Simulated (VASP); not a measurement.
# NaB (Fm-3m) in VASP: single point with PBE

Aim: the single point of NaB with PBE.

Everything below comes from runs of VASP 6.6.1. Logs are shortened: lines on timing, memory, paths and dates and some standing lists are left out, and cuts for length are marked.

### 1 The cell of the first run

The structure is cubic, space group Fm-3m (No. 225). Conventional cell: a = 4.939 Å, b = 4.939 Å, c = 4.939 Å, α = 90.00°, β = 90.00°, γ = 90.00°. Within 3.3 Å of Na (site symmetry m-3m) lie 6 B at 2.47 Å. B (site symmetry m-3m) has 6 Na at 2.47 Å within 3.3 Å.

### 2 Single point, PBE

The input, INCAR:

```
PREC = Accurate ; ENCUT = 500
EDIFF = 1E-6 ; ISMEAR = -1
SIGMA = 0.0406 ; LREAL = F
LASPH = T ; NELM = 120
ALGO = Normal ; ISIF = 2
LWAVE = F ; LCHARG = F
GGA = PE ; NBANDS = 12
GGA_COMPAT = F
```

The input, KPOINTS:

```
regular mesh
0
Gamma
  12 12 12
```

The input, POSCAR:

```
NaB
1.0
    0.0000000000      2.4697190000      2.4697190000
    2.4697190000      0.0000000000      2.4697190000
    2.4697190000      2.4697190000      0.0000000000
Na B
1 1
Direct
    0.0000000000      0.0000000000      0.0000000000
    0.5000000000      0.5000000000      0.5000000000
```

Potentials or basis: VASP PAW PBE potentials, release 64 (Na_pv, B).

Started as:

```
$ cat potpaw_PBE.64/Na_pv/POTCAR potpaw_PBE.64/B/POTCAR > POTCAR
$ mpirun -np 1 vasp_std > vasp.out
```

OUTCAR:

```text
PREC = Accurate
   ENCUT = 500
   EDIFF = 1E-6
   ISMEAR = -1
   LREAL = F
   LASPH = T
   NELM = 120
   ISIF = 2
   GGA = PE

 ion  position               nearest neighbor table
   1  0.000  0.000  0.000-   2 2.47   2 2.47   2 2.47   2 2.47   2 2.47   2 2.47
   2  0.500  0.500  0.500-   1 2.47   1 2.47   1 2.47   1 2.47   1 2.47   1 2.47

  LATTYP: Found a face centered cubic cell.
 ALAT       =     4.9394380000

  Lattice vectors:

 A1 = (   0.0000000000,   2.4697190000,   2.4697190000)
 A2 = (   2.4697190000,   0.0000000000,   2.4697190000)
 A3 = (   2.4697190000,   2.4697190000,   0.0000000000)

Analysis of symmetry for initial positions (statically):
=====================================================================
 Subroutine PRICEL returns:
 Original cell was already a primitive cell.

 Routine SETGRP: Setting up the symmetry group for a
 face centered cubic supercell.

 Subroutine GETGRP returns: Found 48 space group operations
 (whereof 48 operations were pure point group operations)
 out of a pool of 48 trial point group operations.

The static configuration has the point symmetry O_h .

Analysis of symmetry for dynamics (positions and initial velocities):
=====================================================================
 Subroutine PRICEL returns:
 Original cell was already a primitive cell.

 Routine SETGRP: Setting up the symmetry group for a
 face centered cubic supercell.

 Subroutine GETGRP returns: Found 48 space group operations
 (whereof 48 operations were pure point group operations)
 out of a pool of 48 trial point group operations.

The dynamic configuration has the point symmetry O_h .

 Subroutine INISYM returns: Found 48 space group operations
 (whereof 48 operations are pure point group operations),
 and found     1 'primitive' translations

----------------------------------------------------------------------------------------

                                     Primitive cell

  volume of cell :      30.1282

  direct lattice vectors                    reciprocal lattice vectors
     0.000000000  2.469719000  2.469719000    -0.202452182  0.202452182  0.202452182
     2.469719000  0.000000000  2.469719000     0.202452182 -0.202452182  0.202452182
     2.469719000  2.469719000  0.000000000     0.202452182  0.202452182 -0.202452182

  length of vectors
     3.492710105  3.492710105  3.492710105     0.350657465  0.350657465  0.350657465

  position of ions in fractional coordinates (direct lattice)
     0.000000000  0.000000000  0.000000000
     0.500000000  0.500000000  0.500000000

  ion indices of the primitive-cell ions
   primitive index   ion index
                 1           1
                 2           2

----------------------------------------------------------------------------------------

 KPOINTS: regular mesh

Automatic generation of k-mesh.
 Grid dimensions read from file:
 generate k-points for:   12   12   12

 Generating k-lattice:

  Cartesian coordinates                     Fractional coordinates (reciprocal lattice)
    -0.016871015  0.016871015  0.016871015     0.083333333  0.000000000  0.000000000
     0.016871015 -0.016871015  0.016871015     0.000000000  0.083333333  0.000000000
     0.016871015  0.016871015 -0.016871015     0.000000000  0.000000000  0.083333333

  Length of vectors
     0.029221455  0.029221455  0.029221455

  Shift w.r.t. Gamma in fractional coordinates (k-lattice)
     0.000000000  0.000000000  0.000000000

 Subroutine IBZKPT returns following result:
 ===========================================

 Found     72 irreducible k-points:

 Following reciprocal coordinates:
            Coordinates               Weight
  0.000000  0.000000  0.000000      1.000000
  0.083333  0.000000  0.000000      8.000000
  0.166667  0.000000  0.000000      8.000000
  0.250000  0.000000  0.000000      8.000000
  0.333333  0.000000  0.000000      8.000000
  0.416667  0.000000  0.000000      8.000000
[... 16 lines left out ...]
  0.500000  0.166667  0.000000     24.000000
 -0.416667  0.166667  0.000000     24.000000
 [... further k-points ...]
   k-points           NKPTS =     72   k-points in BZ     NKDIM =     72   number of bands    NBANDS=     12
   number of dos      NEDOS =    301   number of ions     NIONS =      2
   total plane-waves  NPLWV =  21952
   dimension x,y,z NGX =    28 NGY =   28 NGZ =   28
   dimension x,y,z NGXF=    56 NGYF=   56 NGZF=   56
   ions per type =               1   1
   NGX,Y,Z   is equivalent  to a cutoff of  13.33, 13.33, 13.33 a.u.
   NGXF,Y,Z  is equivalent  to a cutoff of  26.65, 26.65, 26.65 a.u.
 SYSTEM =  unknown system
   PREC   = accura    normal or accurate (medium, high low for compatibility)
   ISTART =      0    job   : 0-new  1-cont  2-samecut
   ICHARG =      2    charge: 1-file 2-atom 10-const
   ISPIN  =      1    spin polarized calculation?
   LNONCOLLINEAR =      F non collinear calculations
   LSORBIT =      F    spin-orbit coupling
   LASPH  =      T    aspherical Exc in radial PAW
   ENCUT  =  500.0 eV  36.75 Ry    6.06 a.u.   6.37  6.37  6.37*2*pi/ulx,y,z
   NELM   =    120;   NELMIN=  2; NELMDL= -5     # of ELM steps
   EDIFF  = 0.1E-05   stopping-criterion for ELM
   LREAL  =      F    real-space projection
   EDIFFG = 0.1E-04   stopping-criterion for IOM
   NSW    =      0    number of steps for IOM
   IBRION =     -1    ionic relax: 0-MD 1-quasi-New 2-CG
   NFREE  =      0    steps in history (QN), initial steepest desc. (CG)
   ISIF   =      2    stress and relaxation
   ISYM   =      2    0-nonsym 1-usesym 2-fastsym
   POTIM  = 0.5000    time-step for ionic-motion
   TEBEG  =    0.0;   TEEND  =   0.0 temperature during run
   PSTRESS=    0.0 pullay stress
   NELECT =      10.0000    total number of electrons
   NUPDOWN=      -1.0000    fix difference up-down
   EMIN   =  10.00;   EMAX   =-10.00  energy-range for DOS
   EFERMI =   0.00;   METHOD = LEGACY
   ISMEAR =    -1;   SIGMA  =   0.04  broadening in eV -4-tet -1-fermi 0-gaus
   EFERMI_NEDOS =   21; number of points for ismear=-14 and -15
   IALGO  =     38    algorithm
   IMIX   =      4    mixing-type and parameters
     AMIX     =   0.40;   BMIX     =  1.00
     AMIX_MAG =   1.60;   BMIX_MAG =  1.00
  volume/ion in A,a.u.               =      15.06       101.66
  Fermi-wavevector in a.u.,A,eV,Ry     =   1.133489  2.141984 17.480727  1.284797
  Thomas-Fermi vector in A             =   2.270192
   LORBIT       =      0    0 simple, 1 ext, 2 COOP (PROOUT), +10 PAW based schemes
   GGA     = PE    functional components
   LHFCALC =     F    Hartree Fock is set to
   AEXX    =    0.0000 exact exchange contribution
   IVDW    =     0    specifies the selected vdW correction
   LEPSILON=     F    determine dielectric tensor
   LRPA    =     F    only Hartree local field effects (RPA)
 non-spin polarized calculation
  energy-cutoff  :      500.00
  volume of cell :       30.13
 maximum number of plane-waves:       778
 NGX is ok and might be reduce to    28

 number of electron      10.0000004 magnetization

 Free energy of the ion-electron system (eV)
  ---------------------------------------------------
  ext. energy  EPLUGINS =         0.00000000
  ---------------------------------------------------
  free energy    TOTEN  =        -4.05701890 eV

  energy without entropy =       -4.04963485  energy(sigma->0) =       -4.05332687

 E-fermi :   1.9789     XC(G=0):  -9.2514

 val. band max:        1.9662475703   @ k =  -0.4167   0.3333   0.0833
 cond. band min:       1.9876196867   @ k =  -0.2500   0.0833   0.0000
 fundamental gap:      0.0213721164
 Fermi energy:         1.9789207279

 k-point     1 :       0.0000    0.0000    0.0000
  band No.  band energies     occupation
      1     -20.8204      2.00000
      2     -20.8204      2.00000
      3     -20.8204      2.00000
      4      -6.0362      2.00000
      5       4.9643      0.00000
      6       4.9643      0.00000
      7       4.9643      0.00000
      8      12.2418      0.00000
      9      13.2311      0.00000
     10      13.2311      0.00000
     11      13.2311      0.00000
     12      15.8543      0.00000

 k-point     2 :       0.0833    0.0000    0.0000
  band No.  band energies     occupation
      1     -20.8277      2.00000
      2     -20.8211      2.00000
      3     -20.8210      2.00000
      4      -5.9267      2.00000
      5       4.5925      0.00000
      6       4.8922      0.00000
      7       4.8922      0.00000
      8      12.3190      0.00000
      9      12.7674      0.00000
     10      13.4076      0.00000
     11      13.4076      0.00000
     12      16.8918      0.00000

 k-point     3 :       0.1667    0.0000    0.0000
  band No.  band energies     occupation
      1     -20.8476      2.00000
      2     -20.8228      2.00000
      3     -20.8228      2.00000
      4      -5.6046      2.00000
      5       3.6359      0.00000
      6       4.7062      0.00000
      7       4.7062      0.00000
      8      11.6435      0.00000
      9      13.2019      0.00000
     10      13.8257      0.00000
     11      13.8257      0.00000
     12      16.8994      0.00000

 k-point     4 :       0.2500    0.0000    0.0000
  band No.  band energies     occupation
      1     -20.8745      2.00000
      2     -20.8252      2.00000
      3     -20.8252      2.00000
      4      -5.0903      2.00000
      5       2.3930      0.00007
      6       4.4738      0.00000
      7       4.4738      0.00000
      8      11.0338      0.00000
      9      13.9918      0.00000
     10      14.1389      0.00000
     11      14.1389      0.00000
     12      17.0598      0.00000

 k-point     5 :       0.3333    0.0000    0.0000
  band No.  band energies     occupation
      1     -20.9010      2.00000
      2     -20.8276      2.00000
      3     -20.8276      2.00000
      4      -4.4281      2.00000
      5       1.1114      2.00000
      6       4.2614      0.00000
      7       4.2614      0.00000
      8      10.6513      0.00000
      9      14.1247      0.00000
     10      14.1247      0.00000
     11      14.7813      0.00000
     12      18.0060      0.00000
[... 228 lines left out ...]
      1     -20.8842      2.00000
      2     -20.8360      2.00000
      3     -20.8355      2.00000
      4      -4.5519      2.00000
      5       1.9955      0.79879
      6       3.7608      0.00000
      7       3.9520      0.00000
      8      10.5215      0.00000
      9      13.4320      0.00000
     10      13.7548      0.00000
     11      15.3618      0.00000
     12      16.7780      0.00000

 k-point    22 :       0.4167    0.1667    0.0000
  band No.  band energies     occupation
      1     -20.9034      2.00000
      2     -20.8404      2.00000
      3     -20.8373      2.00000
      4      -3.9007      2.00000
      5       0.9209      2.00000
      6       3.3945      0.00000
      7       3.8318      0.00000
      8      10.6892      0.00000
      9      13.2672      0.00000
     10      14.0201      0.00000
     11      15.1870      0.00000
     12      17.8308      0.00000

 k-point    23 :       0.5000    0.1667    0.0000
  band No.  band energies     occupation
      1     -20.9148      2.00000
      2     -20.8455      2.00000
      3     -20.8365      2.00000
      4      -3.3131      2.00000
      5       0.0813      2.00000
      6       3.1097      0.00000
      7       3.8094      0.00000
      8      10.9129      0.00000
      9      12.9377      0.00000
     10      14.6921      0.00000
     11      14.9586      0.00000
     12      18.7083      0.00000

 k-point    24 :      -0.4167    0.1667    0.0000
  band No.  band energies     occupation
      1     -20.9158      2.00000
      2     -20.8491      2.00000
      3     -20.8339      2.00000
      4      -3.1980      2.00000
      5      -0.0614      2.00000
      6       2.9472      0.00000
      7       3.8895      0.00000
      8      11.1776      0.00000
      9      12.7764      0.00000
     10      14.8219      0.00000
     11      15.0253      0.00000
     12      19.2074      0.00000

 [... further k-points ...]

------------------------ aborting loop because EDIFF is reached ----------------------------------------

  FORCE on cell =-STRESS in cart. coord.  units (eV):
  Direction    XX          YY          ZZ          XY          YZ          ZX
  --------------------------------------------------------------------------------------
  -------------------------------------------------------------------------------------
  Total        2.1500592      2.1500592      2.1500592     -0.0000000     -0.0000000      0.0000000
  in kB      114.3374175    114.3374175    114.3374175     -0.0000000     -0.0000000      0.0000000
  external PRESSURE =     114.3374175 kB  Pullay stress =       0.0000000 kB

 VOLUME and BASIS-vectors are now :
 -----------------------------------------------------------------------------
  energy-cutoff  :      500.00
  volume of cell :       30.13
      direct lattice vectors                 reciprocal lattice vectors
     0.000000000  2.469719000  2.469719000    -0.202452182  0.202452182  0.202452182
     2.469719000  0.000000000  2.469719000     0.202452182 -0.202452182  0.202452182
     2.469719000  2.469719000  0.000000000     0.202452182  0.202452182 -0.202452182

 POSITION                                       TOTAL-FORCE (eV/Angst)
 -----------------------------------------------------------------------------------
      0.00000      0.00000      0.00000        -0.000000      0.000000     -0.000000
      2.46972      2.46972      2.46972         0.000000      0.000000      0.000000
 -----------------------------------------------------------------------------------
    total drift:                               -0.000000      0.000000      0.000000

  FREE ENERGIE OF THE ION-ELECTRON SYSTEM (eV)
  ---------------------------------------------------
  free  energy   TOTEN  =        -4.0570188959 eV

  energy  without entropy=       -4.0496348476  energy(sigma->0) =       -4.05332687
```

Wall time 13 s (1 thread of Intel Xeon 8481C, shared host); peak memory 0.16 GiB.

Results:

```
Free energy            : -4.0570 eV
Pressure               : 11.4 GPa
Band gap on the k mesh : zero (bands 5 and 6 overlap by 3.86 eV)
```

Caveat: the cell stands under pressure.

The gap in the log of VASP goes by the Fermi energy; the results here count the filled bands.